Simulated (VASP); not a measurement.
Cs2Rb3: single point with PBE

The system is Cs2Rb3.

```
Cs Rb
1.0
     8.52621    0.00000    0.00000
     0.00000    8.52621    0.00000
     0.00000    0.00000    8.52621
Cs Rb
2 3
Direct
  0.00000 0.00000 0.00000
  0.50000 0.50000 0.50000
  0.00000 0.50000 0.50000
  0.50000 0.00000 0.50000
  0.50000 0.50000 0.00000
```

The cell was generated, and may not be a known phase.

```yaml
Program: VASP 6.6.1
Task: single point
Functional: PBE
Potentials_or_basis: VASP PAW PBE potentials, release 64 (Cs_sv, Rb_sv)
Cutoff: 520 eV
k_mesh: 6 × 6 × 6
Occupations: gaussian, width 0.1 eV
Spin: no spin polarisation
Dipole_correction: no
Further_INCAR_settings: ALGO = Fast; EDIFF = 1e-06; NBANDS = 30
```

The pressure is 0.0 GPa. The band gap on the k mesh is zero (an odd number of electrons rules out a gap without spin polarisation).

Levels at points of the mesh, in eV from the Fermi level:
```tsv
k point	band 18	band 19	band 20	band 21	band 22	band 23	band 24	band 25	band 26	band 27
(0.00, 0.00, 0.00)	-10.85	-10.85	-10.85	-1.66	0.24	0.24	0.54	0.82	0.82	0.82
(0.50, 0.00, 0.00)	-10.85	-10.85	-10.85	-1.20	-0.82	0.60	0.73	0.73	0.95	0.95
(0.50, 0.50, 0.00)	-10.85	-10.85	-10.85	-0.77	-0.34	-0.34	-0.25	0.79	0.79	1.30
(0.50, 0.50, 0.50)	-10.85	-10.85	-10.85	-0.11	-0.11	-0.11	-0.07	0.28	0.28	0.28
```

Wall time 5.8 min on 1 thread of Intel(R) Xeon(R) Platinum 8559C (Emerald Rapids), on a shared host, peak memory 0.71 GiB.

Caveat: spin-orbit coupling is left out, which moves the levels of the heavy elements.
